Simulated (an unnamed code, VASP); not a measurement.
Na2S: VASP beside the unnamed code

```
CELL_PARAMETERS angstrom
-6.56725 -3.28363 -3.28363
-3.28363 -6.56725 3.28363
-6.56725 3.28363 3.28363
ATOMIC_POSITIONS crystal
Na 0.29167 0.66667 0.12500
Na 0.95833 0.33333 0.12500
Na 0.62500 0.00000 0.12500
Na 0.45833 0.33333 0.62500
Na 0.12500 0.00000 0.62500
Na 0.79167 0.66667 0.62500
Na 0.54167 0.66667 0.37500
Na 0.20833 0.33333 0.37500
Na 0.87500 0.00000 0.37500
Na 0.70833 0.33333 0.87500
Na 0.37500 0.00000 0.87500
Na 0.04167 0.66667 0.87500
S 0.66667 0.66667 0.00000
S 0.33333 0.33333 0.00000
S 0.00000 0.00000 0.00000
S 0.83333 0.33333 0.50000
S 0.50000 0.00000 0.50000
S 0.16667 0.66667 0.50000
```

Alike in both runs: task single point; functional PBE; k mesh 3 × 3 × 3; occupations gaussian, width 0.01 eV; no spin polarisation.

```csv
,VASP,unnamed code
version,VASP 6.6.1,unnamed code
potentials or method,"VASP PAW PBE potentials, release 64 (Na_pv, S), cutoff 500 eV","scalar-relativistic, plane waves, PAW"
valence electrons in the cell,120,144
```

|  | VASP | unnamed code | unnamed code less VASP |
| --- | --- | --- | --- |
| gap on the k mesh at the Fermi level (eV) | 2.45 | 2.45 | +0.002 |
| least direct gap on the mesh (eV) | 2.45 | 2.45 | +0.002 |
| pressure (GPa) | 0.0 | 0.0 | 0.00 |

VASP's potentials hold 120 valence electrons a cell and the unnamed code's 144, so a difference there can come from the potentials and not from the codes.

Cost of the runs:

- unnamed code: 8.8 s of wall time on 4 threads of an Arm Neoverse N1, started by `dft run input.yaml --threads 4 --pin off --max-ram 8192MiB --backend cpu --events-out ev --progress --plain --runs-dir out`.

Each time is that of a single run on a host shared with other jobs, which can slow it. A run may also have computed things that aren't shown. The unnamed code was a development build.
